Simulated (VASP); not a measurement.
WC, 2 atoms in the cell. The structure is hexagonal, space group P-6m2 (No. 187). The conventional cell has a = 2.912 Å, b = 2.912 Å, c = 2.836 Å, α = 90.00°, β = 90.00°, γ = 120.00°. W (site symmetry -6m2) has 6 C at 2.20 Å and 8 W at 2.84 to 2.91 Å within 3.0 Å. C (site symmetry -6m2) has 6 W at 2.20 Å and 8 C at 2.84 to 2.91 Å within 3.0 Å. 

| Item | Value |
| --- | --- |
| Program | VASP 6.6.1 |
| Task | single point |
| Functional | r2SCAN |
| Potentials or basis | VASP PAW PBE potentials, release 64 (W_sv, C) |
| Cutoff | 660 eV |
| k mesh | 21 × 21 × 20 |
| Occupations | gaussian, width 0.1 eV |
| Spin | no spin polarisation |
| Dipole correction | no |
| Further INCAR settings | ALGO = Normal; EDIFF = 1e-06; NBANDS = 16 |

Potentials or basis: VASP PAW PBE potentials, release 64 (W_sv, C).

Command:

```sh
$ cat potpaw_PBE.64/W_sv/POTCAR potpaw_PBE.64/C/POTCAR > POTCAR
$ cp INCAR.step1 INCAR
$ mpirun -np 1 vasp_std > vasp.out
$ cp INCAR.step2 INCAR
$ mpirun -np 1 vasp_std > vasp.out
```

Hardware: 1 thread of Oxide Virtual Turin-like Processor, with other jobs on the host.

Problem. How long does it take, and how much memory?

Solution. Wall time 14 min on 1 thread of Oxide Virtual Turin-like Processor (shared host), peak memory 0.32 GiB. Counts: k points 528.
